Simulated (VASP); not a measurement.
# W (Im-3m) in VASP: relaxation of cell and atoms with PBEsol

Aim: the relaxation of cell and atoms of W with PBEsol.

Program: VASP 6.6.1. These are calculated values, not measurements. Logs are shortened: lines on timing, memory, paths and dates and some standing lists are left out, and cuts for length are marked.

## (1) The cell of the first run

It takes space group Im-3m (No. 229, cubic). The conventional cell has a = 3.165 Å, b = 3.165 Å, c = 3.165 Å, α = 90.00°, β = 90.00°, γ = 90.00°. Within 3.6 Å of W (site symmetry m-3m) lie 14 W at 2.74 to 3.16 Å.

## (2) Relaxation of cell and atoms, PBEsol

File INCAR:

```
  ALGO = Normal
  EDIFF = 1E-7
  EDIFFG = -0.005
  ENCUT = 500
  GGA = PS
  GGA_COMPAT = False
  IBRION = 2
  ISIF = 3
  ISMEAR = -1
  LASPH = True
  LCHARG = False
  LREAL = False
  LWAVE = False
  NELM = 120
  NELMIN = 4
  NSW = 100
  PREC = Accurate
  SIGMA = 0.1
```

File KPOINTS:

```
k-points
0
Gamma
  20 20 20
```

File POSCAR:

```
W
1.0
   -1.5823450000      1.5823450000      1.5823450000
    1.5823450000     -1.5823450000      1.5823450000
    1.5823450000      1.5823450000     -1.5823450000
W
1
Direct
    0.0000000000      0.0000000000      0.0000000000
```

Potentials or basis: VASP PAW PBE potentials, release 64 (W_sv).

Run with:

```bash
$ cat potpaw_PBE.64/W_sv/POTCAR > POTCAR
$ mpirun -np 1 vasp_std > vasp.out
```

OUTCAR:

```text
EDIFF = 1E-7
   EDIFFG = -0.005
   ENCUT = 500
   GGA = PS
   IBRION = 2
   ISIF = 3
   ISMEAR = -1
   LASPH = True
   LREAL = False
   NELM = 120
   NELMIN = 4
   NSW = 100
   PREC = Accurate

 ion  position               nearest neighbor table
   1  0.000  0.000  0.000-

  LATTYP: Found a body centered cubic cell.
 ALAT       =     3.1646900000

  Lattice vectors:

 A1 = (  -1.5823450000,   1.5823450000,   1.5823450000)
 A2 = (   1.5823450000,  -1.5823450000,   1.5823450000)
 A3 = (   1.5823450000,   1.5823450000,  -1.5823450000)

Analysis of symmetry for initial positions (statically):
=====================================================================
 Subroutine PRICEL returns:
 Original cell was already a primitive cell.

 Routine SETGRP: Setting up the symmetry group for a
 body centered cubic supercell.

 Subroutine GETGRP returns: Found 48 space group operations
 (whereof 48 operations were pure point group operations)
 out of a pool of 48 trial point group operations.

The static configuration has the point symmetry O_h .

Analysis of symmetry for dynamics (positions and initial velocities):
=====================================================================
 Subroutine PRICEL returns:
 Original cell was already a primitive cell.

 Routine SETGRP: Setting up the symmetry group for a
 body centered cubic supercell.

 Subroutine GETGRP returns: Found 48 space group operations
 (whereof 48 operations were pure point group operations)
 out of a pool of 48 trial point group operations.

The dynamic configuration has the point symmetry O_h .

 Subroutine INISYM returns: Found 48 space group operations
 (whereof 48 operations are pure point group operations),
 and found     1 'primitive' translations

----------------------------------------------------------------------------------------

                                     Primitive cell

  volume of cell :      15.8476

  direct lattice vectors                    reciprocal lattice vectors
    -1.582345000  1.582345000  1.582345000     0.000000000  0.315986716  0.315986716
     1.582345000 -1.582345000  1.582345000     0.315986716  0.000000000  0.315986716
     1.582345000  1.582345000 -1.582345000     0.315986716  0.315986716  0.000000000

  length of vectors
     2.740701935  2.740701935  2.740701935     0.446872699  0.446872699  0.446872699

  position of ions in fractional coordinates (direct lattice)
     0.000000000  0.000000000  0.000000000

  ion indices of the primitive-cell ions
   primitive index   ion index
                 1           1

----------------------------------------------------------------------------------------

 KPOINTS: k-points

Automatic generation of k-mesh.
 Grid dimensions read from file:
 generate k-points for:   20   20   20

 Generating k-lattice:

  Cartesian coordinates                     Fractional coordinates (reciprocal lattice)
     0.000000000  0.015799336  0.015799336     0.050000000  0.000000000  0.000000000
     0.015799336  0.000000000  0.015799336     0.000000000  0.050000000  0.000000000
     0.015799336  0.015799336  0.000000000     0.000000000  0.000000000  0.050000000

  Length of vectors
     0.022343635  0.022343635  0.022343635

  Shift w.r.t. Gamma in fractional coordinates (k-lattice)
     0.000000000  0.000000000  0.000000000

 Subroutine IBZKPT returns following result:
 ===========================================

 Found    256 irreducible k-points:

 Following reciprocal coordinates:
            Coordinates               Weight
  0.000000  0.000000  0.000000      1.000000
  0.050000  0.000000  0.000000     12.000000
  0.100000  0.000000  0.000000     12.000000
  0.150000  0.000000  0.000000     12.000000
  0.200000  0.000000  0.000000     12.000000
  0.250000  0.000000  0.000000     12.000000
[... 16 lines left out ...]
  0.200000  0.100000  0.000000     48.000000
  0.250000  0.100000  0.000000     48.000000
 [... further k-points ...]
   k-points           NKPTS =    256   k-points in BZ     NKDIM =    256   number of bands    NBANDS=     11
   number of dos      NEDOS =    301   number of ions     NIONS =      1
   total plane-waves  NPLWV =   8000
   dimension x,y,z NGX =    20 NGY =   20 NGZ =   20
   dimension x,y,z NGXF=    40 NGYF=   40 NGZF=   40
   ions per type =               1
   NGX,Y,Z   is equivalent  to a cutoff of  12.13, 12.13, 12.13 a.u.
   NGXF,Y,Z  is equivalent  to a cutoff of  24.26, 24.26, 24.26 a.u.
 SYSTEM =  unknown system
   PREC   = accura    normal or accurate (medium, high low for compatibility)
   ISTART =      0    job   : 0-new  1-cont  2-samecut
   ICHARG =      2    charge: 1-file 2-atom 10-const
   ISPIN  =      1    spin polarized calculation?
   LNONCOLLINEAR =      F non collinear calculations
   LSORBIT =      F    spin-orbit coupling
   LASPH  =      T    aspherical Exc in radial PAW
   ENCUT  =  500.0 eV  36.75 Ry    6.06 a.u.   5.00  5.00  5.00*2*pi/ulx,y,z
   NELM   =    120;   NELMIN=  4; NELMDL= -5     # of ELM steps
   EDIFF  = 0.1E-06   stopping-criterion for ELM
   LREAL  =      F    real-space projection
   EDIFFG = -.5E-02   stopping-criterion for IOM
   NSW    =    100    number of steps for IOM
   IBRION =      2    ionic relax: 0-MD 1-quasi-New 2-CG
   NFREE  =      1    steps in history (QN), initial steepest desc. (CG)
   ISIF   =      3    stress and relaxation
   ISYM   =      2    0-nonsym 1-usesym 2-fastsym
   POTIM  = 0.5000    time-step for ionic-motion
   TEBEG  =    0.0;   TEEND  =   0.0 temperature during run
   PSTRESS=    0.0 pullay stress
   NELECT =      14.0000    total number of electrons
   NUPDOWN=      -1.0000    fix difference up-down
   EMIN   =  10.00;   EMAX   =-10.00  energy-range for DOS
   EFERMI =   0.00;   METHOD = LEGACY
   ISMEAR =    -1;   SIGMA  =   0.10  broadening in eV -4-tet -1-fermi 0-gaus
   EFERMI_NEDOS =   21; number of points for ismear=-14 and -15
   IALGO  =     38    algorithm
   IMIX   =      4    mixing-type and parameters
     AMIX     =   0.40;   BMIX     =  1.00
     AMIX_MAG =   1.60;   BMIX_MAG =  1.00
  volume/ion in A,a.u.               =      15.85       106.94
  Fermi-wavevector in a.u.,A,eV,Ry     =   1.570832  2.968442 33.572544  2.467512
  Thomas-Fermi vector in A             =   2.672506
   LORBIT       =      0    0 simple, 1 ext, 2 COOP (PROOUT), +10 PAW based schemes
   GGA     = PS    functional components
   LHFCALC =     F    Hartree Fock is set to
   AEXX    =    0.0000 exact exchange contribution
   IVDW    =     0    specifies the selected vdW correction
   LEPSILON=     F    determine dielectric tensor
   LRPA    =     F    only Hartree local field effects (RPA)
 conjugate gradient relaxation of ions
 non-spin polarized calculation
  energy-cutoff  :      500.00
  volume of cell :       15.85
 maximum number of plane-waves:       420
   NGX =  9   NGY =  9   NGZ =  9

--------------------------------------- Ionic step        1  -------------------------------------------

 number of electron      14.0000004 magnetization

 Free energy of the ion-electron system (eV)
  ---------------------------------------------------
  ext. energy  EPLUGINS =         0.00000000
  ---------------------------------------------------
  free energy    TOTEN  =       -13.81404058 eV

  energy without entropy =      -13.80078100  energy(sigma->0) =      -13.80741079

------------------------ aborting loop because EDIFF is reached ----------------------------------------

  FORCE on cell =-STRESS in cart. coord.  units (eV):
  Direction    XX          YY          ZZ          XY          YZ          ZX
  --------------------------------------------------------------------------------------
  -------------------------------------------------------------------------------------
  Total       -0.2544200     -0.2544200     -0.2544200      0.0000000     -0.0000000      0.0000000
  in kB      -25.7216233    -25.7216233    -25.7216233      0.0000000     -0.0000000      0.0000000
  external PRESSURE =     -25.7216233 kB  Pullay stress =       0.0000000 kB
[... 55 lines left out ...]
  energy  without entropy=      -13.7879841635  energy(sigma->0) =      -13.79464825

--------------------------------------- Ionic step        3  -------------------------------------------

 number of electron      14.0000004 magnetization

 Free energy of the ion-electron system (eV)
  ---------------------------------------------------
  ext. energy  EPLUGINS =         0.00000000
  ---------------------------------------------------
  free energy    TOTEN  =       -13.81506687 eV

  energy without entropy =      -13.80181480  energy(sigma->0) =      -13.80844083

 E-fermi :  11.4110     XC(G=0): -13.8078

 val. band max:       11.4086227728   @ k =  -0.2000   0.3000   0.1000
 cond. band min:      11.4217056430   @ k =  -0.2500   0.3500   0.1500
 fundamental gap:      0.0130828703
 Fermi energy:        11.4110373808

 k-point     1 :       0.0000    0.0000    0.0000
  band No.  band energies     occupation
      1     -62.7443      2.00000
      2     -26.2896      2.00000
      3     -26.2896      2.00000
      4     -26.2896      2.00000
      5       1.6950      2.00000
      6      10.1435      1.99999
      7      10.1435      1.99999
      8      10.1435      1.99999
      9      13.6480      0.00000
     10      13.6480      0.00000
     11      25.9540      0.00000
[... 309 lines left out ...]
 k-point    24 :       0.2500    0.1000    0.0000
  band No.  band energies     occupation
      1     -62.6475      2.00000
      2     -27.1969      2.00000
      3     -26.5902      2.00000
      4     -26.3415      2.00000
      5       5.0312      2.00000
      6       8.4925      2.00000
      7       9.2405      2.00000
      8      12.9062      0.00000
      9      14.2737      0.00000
     10      14.6106      0.00000
     11      25.4499      0.00000

 [... further k-points ...]
[... 5 lines left out ...]
  --------------------------------------------------------------------------------------
  -------------------------------------------------------------------------------------
  Total       -0.0002272     -0.0002272     -0.0002272     -0.0000000     -0.0000000      0.0000000
  in kB       -0.0231570     -0.0231570     -0.0231570     -0.0000000     -0.0000000      0.0000000
  external PRESSURE =      -0.0231570 kB  Pullay stress =       0.0000000 kB
[... 16 lines left out ...]
  FREE ENERGIE OF THE ION-ELECTRON SYSTEM (eV)
  ---------------------------------------------------
  free  energy   TOTEN  =       -13.8150668661 eV

  energy  without entropy=      -13.8018148017  energy(sigma->0) =      -13.80844083

 reached required accuracy - stopping structural energy minimisation
```

It took 1.9 min on 1 thread of Intel Xeon (Emerald Rapids), shared host; peak memory 0.16 GiB.

What came out:

| Quantity | Value |
| --- | --- |
| Free energy | -13.8151 eV |
| Relaxed volume | 15.72 Å³/atom |
| Relaxed cell | a = 2.733 Å, b = 2.733 Å, c = 2.733 Å, α = 109.47°, β = 109.47°, γ = 109.47° |
| Space group after relaxing (to 0.1 Å) | Im-3m (No. 229) |
| Energy gained by relaxing | 1.0 meV/atom |
| Ionic steps | 3 |
| Pressure after relaxing | 0.0 GPa |
| Band gap on the k mesh | zero (bands 7 and 8 overlap by 6.49 eV) |

Step by step:
```tsv
step	energy change (eV)	largest force (eV/Å)	pressure (GPa)	volume (Å³)
1	0.0000	0.0000	-2.57	15.85
2	0.0127	0.0000	10.06	15.27
3	-0.0010	0.0000	0.00	15.72
```

Final structure:
```yaml
crystal:
  lattice:
    - [-1.57817, 1.57817, 1.57817]
    - [1.57817, -1.57817, 1.57817]
    - [1.57817, 1.57817, -1.57817]
  atoms:
    - { symbol: W, position: [0.00000, 0.00000, 0.00000] }
```

Caveat: the PAW data sets were made with another functional, which shifts forces and pressure a little; spin-orbit coupling is left out, which moves the levels of the heavy elements.
